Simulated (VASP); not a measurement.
PbS: single point with PBE

The system is PbS.

```
Pb S
1.0
     5.95559    0.00000    0.00000
     0.00000    2.96854    2.96854
     0.00000   -2.96854    2.96854
Pb S
2 2
Direct
  0.74989 0.26052 0.76052
  0.25011 0.76052 0.26052
  0.74966 0.76048 0.26048
  0.25034 0.26048 0.76048
```

| Item | Value |
| --- | --- |
| Program | VASP 6.6.1 |
| Task | single point |
| Functional | PBE |
| Potentials or basis | VASP PAW PBE potentials, release 64 (Pb_d, S) |
| Cutoff | 500 eV |
| k mesh | 4 × 4 × 4 |
| Occupations | fermi-dirac, width 0.2 eV |
| Spin | no spin polarisation |
| Dipole correction | no |
| Further INCAR settings | ALGO = Normal; EDIFF = 1e-06; NBANDS = 28 |

```
Pressure               : 1.7 GPa
Band gap on the k mesh : 0.39 eV
```

Stress tensor (GPa, compression positive):
```
1.44 0.00 0.00
0.00 1.87 0.00
0.00 0.00 1.87
```

Levels at points of the mesh, in eV from the valence-band top:
| k point | band 16 | band 17 | band 18 | band 19 | band 20 | band 21 | band 22 | band 23 | band 24 | band 25 |
| --- | --- | --- | --- | --- | --- | --- | --- | --- | --- | --- |
| (0.00, 0.00, 0.00) | -3.39 | -3.39 | -2.15 | -2.15 | -2.12 | 3.90 | 5.16 | 5.23 | 5.23 | 5.54 |
| (0.50, 0.00, 0.00) | -2.80 | -2.79 | -2.79 | -1.73 | -1.71 | 2.43 | 2.45 | 4.78 | 4.78 | 4.94 |
| (0.00, 0.50, 0.00) | -3.65 | -1.87 | -1.87 | -0.77 | -0.77 | 1.45 | 1.45 | 2.46 | 2.46 | 4.23 |
| (0.50, 0.50, 0.00) | -1.76 | -1.75 | -1.75 | 0.00 | 0.00 | 0.39 | 0.39 | 1.98 | 1.98 | 2.00 |
| (0.00, 0.50, 0.50) | -5.14 | -3.41 | -3.41 | -3.38 | -3.38 | 3.89 | 3.89 | 5.57 | 5.57 | 5.63 |
| (0.50, 0.50, 0.50) | -4.39 | -4.38 | -4.38 | -1.03 | -1.03 | 2.20 | 2.20 | 4.68 | 4.68 | 4.69 |

It took 91 s on 1 thread of Intel Xeon 8481C, on a shared host, peak memory 0.23 GiB.

Caveat: spin-orbit coupling is left out, which moves the levels of the heavy elements. A k mesh can miss the band edges.
